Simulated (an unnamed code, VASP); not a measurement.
**BN in VASP and in the unnamed code**

```xyz
4
Lattice="2.2146 0.0000 0.0000 -1.1073 2.1550 0.0000 0.0000 0.0000 6.0192" Properties=species:S:1:pos:R:3 pbc="T T T"
B     0.0000    1.3885    1.5048
B     1.1073    0.7665    4.5144
N     0.0000    1.5327    4.5144
N     1.1073    0.6222    1.5048
```

Change from the starting cell: normal strain along x -0.1100, normal strain along z -0.0733.

Alike in both runs: functional LDA; k mesh 12 × 12 × 4; occupations gaussian, width 0.05 eV; no spin polarisation.

The unnamed code relaxed the structure, and its values are those at the end. VASP's run is a single point on that final structure, the one shown.

```csv
,VASP,unnamed code
version,VASP 6.6.1,unnamed code
potentials or method,"VASP PAW LDA potentials, release 64 (B, N), cutoff 520 eV","scalar-relativistic, plane waves, PAW"
valence electrons in the cell,16,16
```

```csv
,VASP,unnamed code,unnamed code less VASP
gap on the k mesh at the Fermi level (eV),3.34,3.36,+0.017
least direct gap on the mesh (eV),4.46,4.48,+0.017
pressure (GPa),63.0,62.3,-0.71
rms of the force components (eV/Å),0.007,0.000,-0.0064
```

LDA's correlation is that of Perdew and Zunger in VASP and of Perdew and Wang (1992) in the unnamed code. Both programs put the cell under a high pressure, so it lies far from rest at this level. The unnamed code's warnings: stress scf threshold loose.

Noted on VASP's run: the cell as given lies far from equilibrium.

How long it took:

- unnamed code: 13 s of wall time on 1 thread of an Intel Xeon 6975P-C (Granite Rapids), started by `dft run input.yaml --threads 1 --pin off --max-ram 2048MiB --backend cpu --events-out ev --progress --plain --runs-dir out`.

Each time is that of a single run on a host shared with other jobs, which can slow it. The unnamed code's time covers its whole relaxation, of 8 steps. The unnamed code was a development build.
